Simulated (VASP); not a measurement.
Input of a VASP 6.6.1 run:

File POSCAR:

```
MnRh
1.0
    3.0440000000      0.0000000000      0.0000000000
    0.0000000000      3.0440000000      0.0000000000
    0.0000000000      0.0000000000      3.0440000000
Mn Rh
1 1
Direct
    0.0000000000      0.0000000000      0.0000000000
    0.5000000000      0.5000000000      0.5000000000
```

INCAR.step1

```
SYSTEM = MnRh
PREC = Accurate
ENCUT = 550
ISMEAR = 1
SIGMA = 0.2
LREAL = .FALSE.
LASPH = .TRUE.
NELM = 200
ISPIN = 2
MAGMOM = 5.2 0
LMAXMIX = 4
NBANDS = 25
GGA = PE
ALGO = Normal
EDIFF = 1E-5
LWAVE = .TRUE.
LCHARG = .FALSE.
GGA_COMPAT = .FALSE.
```

File INCAR.step2:

```
SYSTEM = MnRh
PREC = Accurate
ENCUT = 550
EDIFF = 1E-6
ISMEAR = 1
SIGMA = 0.2
LREAL = .FALSE.
LASPH = .TRUE.
NELM = 200
ALGO = Normal
ISIF = 2
LWAVE = .FALSE.
LCHARG = .TRUE.
ISPIN = 2
MAGMOM = 5.2 0
LORBIT = 11
LMAXMIX = 4
METAGGA = R2SCAN
LMIXTAU = .TRUE.
IVDW = 12
VDW_S6 = 1.0
VDW_S8 = 0.78981345
VDW_A1 = 0.49484001
VDW_A2 = 5.73083694
LELF = .TRUE.
LVHAR = .TRUE.
NBANDS = 25
ISTART = 1
GGA_COMPAT = .FALSE.
```

The input KPOINTS:

```
regular mesh
0
G
  4 4 4
  0 0 0
```

Potentials or basis: VASP PAW PBE potentials, release 64 (Mn_pv, Rh_pv).

The run is started by

```console
$ cat potpaw_PBE.64/Mn_pv/POTCAR potpaw_PBE.64/Rh_pv/POTCAR > POTCAR
$ cp INCAR.step1 INCAR
$ mpirun -np 1 vasp_std > vasp.out
$ cp INCAR.step2 INCAR
$ mpirun -np 1 vasp_std > vasp.out
```

Question: Estimate the net moment.

Answer: 4.34 μB per cell.

Question: Predict the pressure.

Answer: -4.0 GPa.

Question: What does it give for the dispersion energy per atom?

Answer: -0.208 eV.

Caveat: the k points lie up to 0.52 Å⁻¹ apart; the PAW data sets were made with another functional, which shifts forces and pressure a little.

Timing: the r2SCAN+D3(BJ) single point behind this (2 atoms in its input) needed 34 s (wall time) on one MPI rank of Intel Xeon 8481C. The host was shared, so the time is rough.
